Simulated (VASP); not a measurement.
# Cl (P6_3/mmc) in VASP: notebook

Runs on Cl. Level: PBE. Tasks: single point, relaxation of shape and atoms at fixed volume.

All numbers are computed with VASP 6.6.1; they aren't measurements. Logs are shortened: lines on timing, memory, paths and dates and some standing lists are left out, and cuts for length are marked.

## (1) The cell of the first run

It takes space group P6_3/mmc (No. 194, hexagonal). The conventional cell has a = 3.381 Å, b = 3.381 Å, c = 3.938 Å, α = 90.00°, β = 90.00°, γ = 120.00°. Cl (site symmetry -6m2) has 12 Cl at 2.77 to 3.38 Å within 3.7 Å.

## (2) Single point, PBE

The input, INCAR:

```
PREC     = Accurate       # precision mode
ENCUT    = 500            # plane-wave cutoff, eV
EDIFF    = 1E-6           # SCF threshold, eV
ISMEAR   = -1             # smearing method
SIGMA    = 0.08           # smearing width, eV
LREAL    = F              # projectors in reciprocal space
LASPH    = T              # aspherical terms in the spheres
NELM     = 120            # most SCF steps
ALGO     = Normal         # electronic algorithm
ISIF     = 2              # what is computed and relaxed
LWAVE    = F              # write WAVECAR
LCHARG   = T              # write CHGCAR
GGA      = PE             # functional
LELF     = T              # ELF
LVHAR    = T            
NBANDS   = 14             # bands
GGA_COMPAT= F
```

The input, KPOINTS:

```
Automatic mesh
0
Gamma
  14 14 8
```

The input, POSCAR:

```
Cl
1.0
    3.3806590165      0.0000000000      0.0000000000
   -1.6903295082      2.9277365898      0.0000000000
    0.0000000000      0.0000000000      3.9378946033
Cl
2
Direct
    0.3333333333      0.6666666667      0.2500000000
    0.6666666667      0.3333333333      0.7500000000
```

Potentials or basis: VASP PAW PBE potentials, release 64 (Cl).

On the command line:

```
$ cat potpaw_PBE.64/Cl/POTCAR > POTCAR
$ mpirun -np 1 vasp_std > vasp.out
```

OUTCAR:

```text
PREC = Accurate
   ENCUT = 500
   EDIFF = 1E-6
   ISMEAR = -1
   LREAL = F
   LASPH = T
   NELM = 120
   ISIF = 2
   GGA = PE

 ion  position               nearest neighbor table
   1  0.333  0.667  0.250-
   2  0.667  0.333  0.750-

  LATTYP: Found a hexagonal cell.
 ALAT       =     3.3806590165
 C/A-ratio  =     1.1648304618

  Lattice vectors:

 A1 = (   3.3806590165,   0.0000000000,   0.0000000000)
 A2 = (  -1.6903295082,   2.9277365898,   0.0000000000)
 A3 = (   0.0000000000,   0.0000000000,   3.9378946033)

Analysis of symmetry for initial positions (statically):
=====================================================================
 Subroutine PRICEL returns:
 Original cell was already a primitive cell.

 Routine SETGRP: Setting up the symmetry group for a
 hexagonal supercell.

 Subroutine GETGRP returns: Found 24 space group operations
 (whereof 12 operations were pure point group operations)
 out of a pool of 24 trial point group operations.

The static configuration has the point symmetry D_3d.
 The point group associated with its full space group is D_6h.

Analysis of symmetry for dynamics (positions and initial velocities):
=====================================================================
 Subroutine PRICEL returns:
 Original cell was already a primitive cell.

 Routine SETGRP: Setting up the symmetry group for a
 hexagonal supercell.

 Subroutine GETGRP returns: Found 24 space group operations
 (whereof 12 operations were pure point group operations)
 out of a pool of 24 trial point group operations.

The dynamic configuration has the point symmetry D_3d.
 The point group associated with its full space group is D_6h.

 Subroutine INISYM returns: Found 24 space group operations
 (whereof 12 operations are pure point group operations),
 and found     1 'primitive' translations

----------------------------------------------------------------------------------------

                                     Primitive cell

  volume of cell :      38.9760

  direct lattice vectors                    reciprocal lattice vectors
     3.380659017  0.000000000  0.000000000     0.295800314  0.170780391  0.000000000
    -1.690329508  2.927736590  0.000000000     0.000000000  0.341560782  0.000000000
     0.000000000  0.000000000  3.937894603     0.000000000  0.000000000  0.253942805

  length of vectors
     3.380659017  3.380659016  3.937894603     0.341560782  0.341560782  0.253942805

  position of ions in fractional coordinates (direct lattice)
     0.333333333  0.666666667  0.250000000
     0.666666667  0.333333333  0.750000000

  ion indices of the primitive-cell ions
   primitive index   ion index
                 1           1
                 2           2

----------------------------------------------------------------------------------------

 KPOINTS: Automatic mesh

Automatic generation of k-mesh.
 Grid dimensions read from file:
 generate k-points for:   14   14    8

 Generating k-lattice:

  Cartesian coordinates                     Fractional coordinates (reciprocal lattice)
     0.021128594  0.012198599  0.000000000     0.071428571  0.000000000  0.000000000
     0.000000000  0.024397199  0.000000000     0.000000000  0.071428571  0.000000000
     0.000000000  0.000000000  0.031742851     0.000000000  0.000000000  0.125000000

  Length of vectors
     0.024397199  0.024397199  0.031742851

  Shift w.r.t. Gamma in fractional coordinates (k-lattice)
     0.000000000  0.000000000  0.000000000

 Subroutine IBZKPT returns following result:
 ===========================================

 Found    120 irreducible k-points:

 Following reciprocal coordinates:
            Coordinates               Weight
  0.000000  0.000000  0.000000      1.000000
  0.071429  0.000000  0.000000      6.000000
  0.142857  0.000000  0.000000      6.000000
  0.214286  0.000000  0.000000      6.000000
  0.285714  0.000000  0.000000      6.000000
  0.357143  0.000000  0.000000      6.000000
[... 16 lines left out ...]
  0.285714  0.285714  0.000000      6.000000
  0.357143  0.285714  0.000000      6.000000
 [... further k-points ...]
   k-points           NKPTS =    120   k-points in BZ     NKDIM =    120   number of bands    NBANDS=     14
   number of dos      NEDOS =    301   number of ions     NIONS =      2
   total plane-waves  NPLWV =  23520
   dimension x,y,z NGX =    28 NGY =   28 NGZ =   30
   dimension x,y,z NGXF=    56 NGYF=   56 NGZF=   60
   ions per type =               2
   NGX,Y,Z   is equivalent  to a cutoff of  13.77, 13.77, 12.67 a.u.
   NGXF,Y,Z  is equivalent  to a cutoff of  27.54, 27.54, 25.33 a.u.
 SYSTEM =  unknown system
   PREC   = accura    normal or accurate (medium, high low for compatibility)
   ISTART =      0    job   : 0-new  1-cont  2-samecut
   ICHARG =      2    charge: 1-file 2-atom 10-const
   ISPIN  =      1    spin polarized calculation?
   LNONCOLLINEAR =      F non collinear calculations
   LSORBIT =      F    spin-orbit coupling
   LASPH  =      T    aspherical Exc in radial PAW
   ENCUT  =  500.0 eV  36.75 Ry    6.06 a.u.   6.16  6.16  7.18*2*pi/ulx,y,z
   NELM   =    120;   NELMIN=  2; NELMDL= -5     # of ELM steps
   EDIFF  = 0.1E-05   stopping-criterion for ELM
   LREAL  =      F    real-space projection
   EDIFFG = 0.1E-04   stopping-criterion for IOM
   NSW    =      0    number of steps for IOM
   IBRION =     -1    ionic relax: 0-MD 1-quasi-New 2-CG
   NFREE  =      0    steps in history (QN), initial steepest desc. (CG)
   ISIF   =      2    stress and relaxation
   ISYM   =      2    0-nonsym 1-usesym 2-fastsym
   POTIM  = 0.5000    time-step for ionic-motion
   TEBEG  =    0.0;   TEEND  =   0.0 temperature during run
   PSTRESS=    0.0 pullay stress
   NELECT =      14.0000    total number of electrons
   NUPDOWN=      -1.0000    fix difference up-down
   EMIN   =  10.00;   EMAX   =-10.00  energy-range for DOS
   EFERMI =   0.00;   METHOD = LEGACY
   ISMEAR =    -1;   SIGMA  =   0.08  broadening in eV -4-tet -1-fermi 0-gaus
   EFERMI_NEDOS =   21; number of points for ismear=-14 and -15
   IALGO  =     38    algorithm
   IMIX   =      4    mixing-type and parameters
     AMIX     =   0.40;   BMIX     =  1.00
     AMIX_MAG =   1.60;   BMIX_MAG =  1.00
  volume/ion in A,a.u.               =      19.49       131.51
  Fermi-wavevector in a.u.,A,eV,Ry     =   1.163729  2.199128 18.425882  1.354264
  Thomas-Fermi vector in A             =   2.300275
   LORBIT       =      0    0 simple, 1 ext, 2 COOP (PROOUT), +10 PAW based schemes
   GGA     = PE    functional components
   LHFCALC =     F    Hartree Fock is set to
   AEXX    =    0.0000 exact exchange contribution
   IVDW    =     0    specifies the selected vdW correction
   LEPSILON=     F    determine dielectric tensor
   LRPA    =     F    only Hartree local field effects (RPA)
 non-spin polarized calculation
  energy-cutoff  :      500.00
  volume of cell :       38.98
 maximum number of plane-waves:      1004
 NGX is ok and might be reduce to    28

 number of electron      13.9999997 magnetization

 Free energy of the ion-electron system (eV)
  ---------------------------------------------------
  ext. energy  EPLUGINS =         0.00000000
  ---------------------------------------------------
  free energy    TOTEN  =        -2.11081779 eV

  energy without entropy =       -2.06009162  energy(sigma->0) =       -2.08545471

 E-fermi :   3.2203     XC(G=0):  -9.8792

 val. band max:        3.2120123039   @ k =   0.2143   0.0714   0.1250
 cond. band min:       3.2236724310   @ k =   0.0714   0.0714   0.0000
 fundamental gap:      0.0116601271
 Fermi energy:         3.2203307234

 k-point     1 :       0.0000    0.0000    0.0000
  band No.  band energies     occupation
      1     -13.3790      2.00000
      2      -9.6436      2.00000
      3      -1.8595      2.00000
      4       1.1457      2.00000
      5       1.1457      2.00000
      6       3.1187      1.56171
      7       3.1187      1.56171
      8       4.4436      0.00000
      9      10.4076      0.00000
     10      12.4677      0.00000
     11      15.3666      0.00000
     12      15.3666      0.00000
     13      16.8616      0.00000
     14      16.8616      0.00000

 k-point     2 :       0.0714    0.0000    0.0000
  band No.  band energies     occupation
      1     -13.3299      2.00000
      2      -9.6632      2.00000
      3      -1.8036      2.00000
      4       0.9946      2.00000
      5       1.0615      2.00000
      6       2.9946      1.88769
      7       3.1671      1.32113
      8       4.3451      0.00000
      9      10.5989      0.00000
     10      12.6753      0.00000
     11      15.0487      0.00000
     12      15.4903      0.00000
     13      16.6897      0.00000
     14      16.7945      0.00000

 k-point     3 :       0.1429    0.0000    0.0000
  band No.  band energies     occupation
      1     -13.1850      2.00000
      2      -9.7262      2.00000
      3      -1.6383      2.00000
      4       0.6007      2.00000
      5       0.8509      2.00000
      6       2.6728      1.99787
      7       3.2763      0.66376
      8       4.0624      0.00005
      9      11.0628      0.00000
     10      13.0695      0.00000
     11      14.6713      0.00000
     12      15.8707      0.00000
     13      16.2852      0.00000
     14      16.4934      0.00000
[... 324 lines left out ...]
 k-point    23 :       0.2857    0.2857    0.0000
  band No.  band energies     occupation
      1     -11.5635      2.00000
      2     -10.8381      2.00000
      3      -1.5952      2.00000
      4       0.3592      2.00000
      5       0.3672      2.00000
      6       1.1406      2.00000
      7       1.4444      2.00000
      8       2.9053      1.96177
      9      12.2395      0.00000
     10      12.9887      0.00000
     11      13.7436      0.00000
     12      15.6609      0.00000
     13      18.5472      0.00000
     14      19.5820      0.00000

 k-point    24 :       0.3571    0.2857    0.0000
  band No.  band energies     occupation
      1     -11.3474      2.00000
      2     -11.0350      2.00000
      3      -1.6941      2.00000
      4       0.5688      2.00000
      5       0.6608      2.00000
      6       0.9206      2.00000
      7       1.1296      2.00000
      8       2.8523      1.98011
      9      12.0906      0.00000
     10      13.1160      0.00000
     11      14.5187      0.00000
     12      14.7984      0.00000
     13      18.9237      0.00000
     14      19.9235      0.00000

 [... further k-points ...]

------------------------ aborting loop because EDIFF is reached ----------------------------------------

  FORCE on cell =-STRESS in cart. coord.  units (eV):
  Direction    XX          YY          ZZ          XY          YZ          ZX
  --------------------------------------------------------------------------------------
  -------------------------------------------------------------------------------------
  Total        1.4648894      1.4648894      1.4367563      0.0000000      0.0000000      0.0000000
  in kB       60.2168380     60.2168380     59.0603808      0.0000000      0.0000000      0.0000000
  external PRESSURE =      59.8313523 kB  Pullay stress =       0.0000000 kB

 VOLUME and BASIS-vectors are now :
 -----------------------------------------------------------------------------
  energy-cutoff  :      500.00
  volume of cell :       38.98
      direct lattice vectors                 reciprocal lattice vectors
     3.380659017  0.000000000  0.000000000     0.295800314  0.170780391  0.000000000
    -1.690329508  2.927736590  0.000000000     0.000000000  0.341560782  0.000000000
     0.000000000  0.000000000  3.937894603     0.000000000  0.000000000  0.253942805

 POSITION                                       TOTAL-FORCE (eV/Angst)
 -----------------------------------------------------------------------------------
     -0.00000      1.95182      0.98447         0.000000      0.000000      0.000000
      1.69033      0.97591      2.95342        -0.000000     -0.000000      0.000000
 -----------------------------------------------------------------------------------
    total drift:                               -0.000000      0.000000      0.000000

  FREE ENERGIE OF THE ION-ELECTRON SYSTEM (eV)
  ---------------------------------------------------
  free  energy   TOTEN  =        -2.1108177923 eV

  energy  without entropy=       -2.0600916224  energy(sigma->0) =       -2.08545471
```

It took 42 s on 1 thread of Intel Xeon 8481C, shared host; peak memory 0.18 GiB.

Results:

| Property | Result |
| --- | --- |
| Free energy | -2.1108 eV |
| Pressure | 6.0 GPa |
| Band gap on the k mesh | zero (bands 7 and 8 overlap by 2.03 eV) |

Levels at points of the mesh, in eV from the Fermi level:
| k point | band 4 | band 5 | band 6 | band 7 | band 8 | band 9 | band 10 | band 11 |
| --- | --- | --- | --- | --- | --- | --- | --- | --- |
| (0.00, 0.00, 0.00) | -2.07 | -2.07 | -0.10 | -0.10 | 1.22 | 7.19 | 9.25 | 12.15 |
| (0.50, 0.00, 0.00) | -3.25 | -3.23 | -2.02 | -1.41 | 0.32 | 7.01 | 11.07 | 11.60 |
| (0.00, 0.00, 0.50) | -2.05 | -1.10 | -1.10 | -1.10 | -1.10 | 10.37 | 10.37 | 11.12 |
| (0.50, 0.00, 0.50) | -5.48 | -1.78 | -1.78 | 0.08 | 0.08 | 9.52 | 9.52 | 13.55 |

Caveat: the cell stands under pressure.

## (3) Relaxation of shape and atoms at fixed volume, PBE

This run uses another cell than the first one, of 9.17 Å³/atom.

The input, INCAR:

```
SYSTEM = Cl
ALGO = Normal
EDIFF = 1E-7
EDIFFG = -0.005
ENCUT = 500
GGA = PE
GGA_COMPAT = .False.
IBRION = 2
ISIF = 4
ISMEAR = -1
LASPH = .True.
LCHARG = .False.
LREAL = .False.
LWAVE = .False.
NELM = 120
NELMIN = 4
NSW = 50
PREC = Accurate
SIGMA = 0.08
```

The input, KPOINTS:

```
k-points
0
Gamma
  14 14 8
  0 0 0
```

The input, POSCAR:

```
Cl
1.0
    2.7005374089      0.0000000000      0.0000000000
   -1.3502687044      2.3387340000      0.0000000000
    0.0000000000      0.0000000000      2.9040727780
Cl
2
Direct
    0.3333333333      0.6666666667      0.2500000000
    0.6666666667      0.3333333333      0.7500000000
```

Potentials or basis: VASP PAW PBE potentials, release 64 (Cl).

On the command line:

```
$ cat potpaw_PBE.64/Cl/POTCAR > POTCAR
$ mpirun -np 1 vasp_std > vasp.out
```

It took 74 s on 1 thread of Intel Xeon 8481C, shared host; peak memory 0.14 GiB.

The run converged. Its results:

- Free energy: 4.9887 eV
- Energy gained by relaxing: 815.9 meV/atom
- Ionic steps: 6
- Pressure after relaxing: 190.4 GPa
- Band gap on the k mesh: zero (bands 7 and 8 overlap by 7.61 eV)

Stress tensor (GPa, compression positive):
```
190.37   0.00   0.00
  0.00 190.37   0.00
  0.00   0.00 190.49
```

Step by step:
| step | energy change (eV) | largest force (eV/Å) | pressure (GPa) | volume (Å³) |
| --- | --- | --- | --- | --- |
| 1 | 0.0000 | 0.0000 | 220.75 | 18.34 |
| 2 | -1.4486 | 0.0000 | 200.57 | 18.34 |
| 3 | -1.6234 | 0.0000 | 192.13 | 18.34 |
| 4 | -1.6301 | 0.0000 | 191.15 | 18.34 |
| 5 | -1.6317 | 0.0000 | 190.06 | 18.34 |
| 6 | -1.6319 | 0.0000 | 190.41 | 18.34 |

Final structure:
```
Cl
1.0
     2.39243    0.00000    0.00000
    -1.19622    2.07191    0.00000
     0.00000    0.00000    3.70023
Cl
2
Direct
  0.33333 0.66667 0.25000
  0.66667 0.33333 0.75000
```

Levels at points of the mesh, in eV from the Fermi level:
| k point | band 3 | band 4 | band 5 | band 6 | band 7 | band 8 | band 9 | band 10 | band 11 |
| --- | --- | --- | --- | --- | --- | --- | --- | --- | --- |
| (0.00, 0.00, 0.00) | -14.02 | 0.08 | 0.08 | 2.64 | 2.64 | 4.30 | 9.22 | 12.39 | 12.39 |
| (0.50, 0.00, 0.00) | -10.33 | -8.37 | -8.28 | -4.81 | -4.28 | 1.20 | 3.05 | 9.61 | 10.87 |
| (0.00, 0.00, 0.50) | -4.37 | -4.37 | 1.38 | 1.38 | 1.38 | 1.38 | 11.59 | 11.59 | 11.59 |
| (0.50, 0.00, 0.50) | -13.29 | -13.29 | -2.28 | -2.28 | -0.97 | -0.97 | 6.78 | 6.78 | 8.49 |

Caveat: a cell axis changed by over 15 % at a fixed basis, so the end point is rough.

The gap in the log of VASP goes by the Fermi energy; the results here count the filled bands.